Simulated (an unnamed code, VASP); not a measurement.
## Cl: VASP beside the unnamed code

INCAR

```
ALGO = Normal
EDIFF = 1E-6
EDIFFG = -0.01
ENCUT = 600
GGA = PE
IBRION = 2
ISIF = 3
ISMEAR = -1
LASPH = T
LCHARG = F
LREAL = F
LWAVE = F
NELM = 100
NSW = 60
PREC = Accurate
SIGMA = 0.05
```

The input KPOINTS:

```
k-points
0
Gamma
  7 7 4
```

POSCAR

```
Cl
1.0
    3.1450000000     -2.2500000000      0.0000000000
    3.1450000000      2.2500000000      0.0000000000
    0.0000000000      0.0000000000      8.2100000000
Cl
4
Direct
    0.3700000000      0.6300000000      0.4000000000
    0.1300000000      0.8700000000      0.9000000000
    0.6300000000      0.3700000000      0.6000000000
    0.8700000000      0.1300000000      0.1000000000
```

Contents of input.yaml:

```yaml
crystal:
  lattice:
    - [3.145, -2.25, 0.0]
    - [3.145, 2.25, 0.0]
    - [0.0, 0.0, 8.21]
  atoms:
    - { symbol: Cl, position: [0.37, 0.63, 0.4] }
    - { symbol: Cl, position: [0.13, 0.87, 0.9] }
    - { symbol: Cl, position: [0.63, 0.37, 0.6] }
    - { symbol: Cl, position: [0.87, 0.13, 0.1] }
hamiltonian:
  xc: pbe
  pseudopotentials: { kind: paw }
kpoints:
  mp_grid: { grid: [7, 7, 4] }
scf:
  occupations: { method: fermi_dirac, width: 0.05 }
output:
  forces: true
  stress: true
  eigenvalues: true
  write_density: true
  write_potential: true
  elf: true
  volumetric_format: npy
relax:
  f_tol: 0.01
  max_steps: 40
  cell: { stress_tol: 0.05 }
```

Alike in both runs: task relaxation of cell and atoms; functional PBE; k mesh 7 × 7 × 4; occupations fermi-dirac, width 0.05 eV; no spin polarisation.

|  | VASP | unnamed code |
| --- | --- | --- |
| version | VASP 6.6.1 | unnamed code |
| potentials or method | VASP PAW PBE potentials, release 64 (Cl) | unnamed-code PAW |
| plane-wave cutoff (eV) | 600 | 420 |
| valence electrons in the cell | 28 | 28 |

The unnamed code gave:

```
gap on the k mesh at the Fermi level, each at its own relaxed structure (eV) : 2.30
relaxed volume (Å³/atom)                                                     : 35.43
relaxed length of the cell vector where the two differ most in proportion (Å)              : 4.501
```

Problem. What did VASP give for the same quantities?

Solution. gap on the k mesh at the Fermi level, each at its own relaxed structure (eV): 2.42; relaxed volume (Å³/atom): 35.20; relaxed length of the cell vector where the two differ most in proportion (Å): 4.462.

Noted on VASP's run: the volume moved by over 15 %. Noted on the unnamed code's run: the volume moved by over 15 %; odd divisions of the mesh miss points on the zone boundary, where band edges often lie, so the gap on the mesh can be too wide; the plane-wave basis is chosen anew once the cell has moved, so the energies of steps on either side of that aren't comparable.

Time and hardware:

- unnamed code: 38 s of wall time on 2 threads of an AMD EPYC 7R32 (Zen 2), started by `dft run input.yaml --threads 2 --pin off --max-ram 5632MiB --backend cpu --events-out ev --progress --plain --runs-dir out`.

Each run was timed once on a shared host, so it is rough. The unnamed code's time covers its whole relaxation, of 14 steps. The unnamed code was a development build. These times show the scale of the cost.
